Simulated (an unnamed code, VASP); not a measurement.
## One calculation of ZnSe, two programs

The input INCAR:

```
PREC = Accurate
ENCUT = 500
EDIFF = 1E-6
ISMEAR = 0
SIGMA = 0.05
LREAL = F
LASPH = T
NELM = 120
ALGO = Normal
ISIF = 2
LWAVE = F
LCHARG = F
GGA = PE
NBANDS = 46
GGA_COMPAT = F
```

File KPOINTS:

```
Automatic mesh
0
Gamma
  7 7 3
```

The input POSCAR:

```
ZnSe
1.0
   -2.8659201399     -2.8659201399      0.0000000000
    2.8659201399     -2.8659201399      0.0000000000
    0.0000000000      0.0000000000     11.1636805597
Zn Se
4 4
Direct
    0.5000000000      0.5000000000      0.1925386608
    0.0000000000      0.0000000000      0.4492568753
    0.5000000000      0.5000000000      0.7059750897
    0.0000000000      0.0000000000      0.9626933042
    0.5000000000      0.0000000000      0.3208977681
    0.0000000000      0.5000000000      0.5776159825
    0.5000000000      0.0000000000      0.8343341969
    0.0000000000      0.5000000000      0.0641795536
```

Input for the unnamed code:

```yaml
crystal:
  lattice:
    - [-2.8659201399, -2.8659201399, 0.0]
    - [2.8659201399, -2.8659201399, 0.0]
    - [0.0, 0.0, 11.1636805597]
  atoms:
    - { symbol: Zn, position: [0.5, 0.5, 0.1925386608] }
    - { symbol: Zn, position: [0.0, 0.0, 0.4492568753] }
    - { symbol: Zn, position: [0.5, 0.5, 0.7059750897] }
    - { symbol: Zn, position: [0.0, 0.0, 0.9626933042] }
    - { symbol: Se, position: [0.5, 0.0, 0.3208977681] }
    - { symbol: Se, position: [0.0, 0.5, 0.5776159825] }
    - { symbol: Se, position: [0.5, 0.0, 0.8343341969] }
    - { symbol: Se, position: [0.0, 0.5, 0.0641795536] }
basis:
  ecutwfc: 420
kpoints:
  mp_grid: { grid: [7, 7, 3] }
hamiltonian:
  xc: pbe
scf:
  occupations: { method: gaussian, width: 0.05 }
output:
  forces: true
  stress: true
  eigenvalues: true
```

Alike in both runs: task single point; functional PBE; k mesh 7 × 7 × 3; occupations gaussian, width 0.05 eV; no spin polarisation.

|  | VASP | unnamed code |
| --- | --- | --- |
| version | VASP 6.6.1 | unnamed code |
| potentials or method | VASP PAW PBE potentials, release 64 (Zn, Se) | scalar-relativistic, plane waves, PAW |
| plane-wave cutoff (eV) | 500 | 420 |
| valence electrons in the cell | 72 | 112 |

|  | VASP | unnamed code | unnamed code less VASP |
| --- | --- | --- | --- |
| gap on the k mesh at the Fermi level (eV) | 1.19 | 1.19 | -0.002 |
| least direct gap on the mesh (eV) | 1.19 | 1.19 | -0.002 |
| pressure (GPa) | 2.1 | 1.9 | -0.22 |
| traceless stress, the component that is largest in VASP (GPa) | -1.09 | -1.07 | +0.026 |
| rms of the force components (eV/Å) | 0.397 | 0.392 | -0.0045 |

Atom by atom the forces differ by 0.005 eV/Å (rms over components). With one functional, cell and mesh, what is left measures potentials, basis and numerics. VASP's potentials hold 72 valence electrons a cell and the unnamed code's 112, so a difference there can come from the potentials and not from the codes.

Cost of the runs:

- unnamed code: 10 s of wall time on 2 threads of an Intel Xeon 6975P-C (Granite Rapids), started by `dft run input.yaml --threads 2 --pin off --max-ram 5120MiB --backend cpu --events-out ev --progress --plain --runs-dir out`.

Each time is that of a single run on a shared host, so it is rough. A time includes anything else that the run computed. The unnamed code was a development build. These times show the scale of the cost.
